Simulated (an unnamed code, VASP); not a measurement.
## Two plane-wave programs on BaTiO3

Contents of INCAR:

```
SYSTEM = BaTiO3
ALGO     = Normal         ! electronic algorithm
EDIFF    = 1E-6           ! SCF threshold, eV
EDIFFG   = -0.008         ! ionic threshold
ENCUT    = 520            ! plane-wave cutoff, eV
GGA      = PE             ! functional
IBRION   = 2              ! ionic algorithm
ISIF     = 2              ! what is computed and relaxed
ISMEAR   = 0              ! smearing method
LASPH    = .True.         ! aspherical terms in the spheres
LCHARG   = .False.        ! write CHGCAR
LDAU     = .True.         ! DFT+U
LDAUJ    = 0 0 0        
LDAUL    = -1 2 -1        ! shell
LDAUPRINT= 1            
LDAUTYPE = 2            
LDAUU    = 0 4 0          ! U, eV
LMAXMIX  = 4              ! l up to which the mixer works
LREAL    = .False.        ! projectors in reciprocal space
LWAVE    = .False.        ! write WAVECAR
NELM     = 150            ! most SCF steps
NSW      = 60             ! ionic steps
PREC     = Accurate       ! precision mode
SIGMA    = 0.02           ! smearing width, eV
```

File KPOINTS:

```
k-points
0
Gamma
  6 6 6
  0 0 0
```

The input POSCAR:

```
BaTiO3
1.0
    2.9463406640      1.7010705755      2.4165972010
   -2.9463406640      1.7010705755      2.4165972010
    0.0000000000     -3.4021411510      2.4165972009
Ba Ti O
1 1 3
Direct
    0.0050583078      0.0050583078      0.0050583078
    0.5176191851      0.5176191851      0.5176191851
    0.4870314484      0.9743606104      0.4870314484
    0.4870314484      0.4870314484      0.9743606104
    0.9743606104      0.4870314484      0.4870314484
```

Input for the unnamed code:

```yaml
crystal:
  lattice:
    - [2.946340664, 1.7010705755, 2.416597201]
    - [-2.946340664, 1.7010705755, 2.416597201]
    - [0.0, -3.402141151, 2.4165972009]
  atoms:
    - { symbol: Ba, position: [0.0050583078, 0.0050583078, 0.0050583078] }
    - { symbol: Ti, position: [0.5176191851, 0.5176191851, 0.5176191851] }
    - { symbol: O, position: [0.4870314484, 0.9743606104, 0.4870314484] }
    - { symbol: O, position: [0.4870314484, 0.4870314484, 0.9743606104] }
    - { symbol: O, position: [0.9743606104, 0.4870314484, 0.4870314484] }
basis:
  ecutwfc: 420
kpoints:
  mp_grid: { grid: [6, 6, 6] }
hamiltonian:
  xc: pbe
  hubbard: { sites: [{ species: Ti, l: d, u_eff: 4.0 }] }
scf:
  occupations: { method: gaussian, width: 0.02 }
output:
  forces: true
  stress: true
  eigenvalues: true
relax:
  adjacent_minimum: "off"
  f_tol: 0.008
  max_steps: 40
```

Change from the starting cell: equal strain along all axes, cell held, atoms relaxed: +3.0 %.

Alike in both runs: task relaxation of the atoms; functional PBE; k mesh 6 × 6 × 6; occupations gaussian, width 0.02 eV; no spin polarisation; Hubbard terms Ti d U = 4.0 eV.

|  | VASP | unnamed code |
| --- | --- | --- |
| version | VASP 6.6.1 | unnamed code |
| potentials or method | VASP PAW PBE potentials, release 64 (Ba_sv, Ti_sv, O) | scalar-relativistic, plane waves, PAW |
| plane-wave cutoff (eV) | 520 | 420 |
| valence electrons in the cell | 40 | 40 |

|  | VASP | unnamed code | unnamed code less VASP |
| --- | --- | --- | --- |
| gap on the k mesh at the Fermi level, each at its own relaxed structure (eV) | 2.65 | 3.07 | +0.420 |

The programs project onto different local orbitals, so the same U acts differently, and such runs can settle in different states. The unnamed code's warnings: stress scf threshold loose.

Spin-orbit coupling is off throughout.

Time and hardware:

|  | unnamed code | VASP |
| --- | --- | --- |
| wall time | 41 s | not given |
| run on | 1 thread | 1 core |
| processor | Arm Neoverse V1 | Intel Xeon Platinum 8259CL (Skylake/Cascade Lake) |
| launch command | `dft run input.yaml --threads 1 --pin off --max-ram 2560MiB --backend cpu --events-out ev --progress --plain --runs-dir out` | `mpirun -np 1 vasp_std > vasp.out` |

Each time is that of a single run on a shared host, so it is rough. The unnamed code's time covers its whole relaxation, of 6 steps. The unnamed code was a development build.
